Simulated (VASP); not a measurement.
C: electric field gradients with PBE

The system is C.

```
CELL_PARAMETERS angstrom
0.00000 1.74964 1.74964
1.74964 0.00000 1.74964
1.74964 1.74964 0.00000
ATOMIC_POSITIONS crystal
C 0.00000 0.00000 0.00000
C 0.25000 0.25000 0.25000
```

```
Program                : VASP 6.6.1
Task                   : electric field gradients
Functional             : PBE
Potentials or basis    : VASP PAW PBE potentials, release 64 (C)
Cutoff                 : 520 eV
k mesh                 : 13 × 13 × 13
Occupations            : fermi-dirac, width 0.05 eV
Spin                   : no spin polarisation
Dipole correction      : no
Further INCAR settings : ALGO = Normal; EDIFF = 1e-08; NBANDS = 11
```

- Pressure: 30.7 GPa
- Band gap on the k mesh: 4.27 eV, indirect (least direct gap 5.75 eV)

Levels at points of the mesh, in eV from the valence-band top:
| k point | band 1 | band 2 | band 3 | band 4 | band 5 | band 6 | band 7 | band 8 | band 9 |
| --- | --- | --- | --- | --- | --- | --- | --- | --- | --- |
| (0.00, 0.00, 0.00) | -22.26 | 0.00 | 0.00 | 0.00 | 5.75 | 5.75 | 5.75 | 14.67 | 20.05 |

Run time: 11 s on 1 thread of Intel Xeon 6975P-C (shared host), peak memory 0.12 GiB.

Caveat: without QUAD_EFG the Cq values of the log hold for a quadrupole moment of 1 mb, not for the nuclei. A k mesh can miss the band edges.
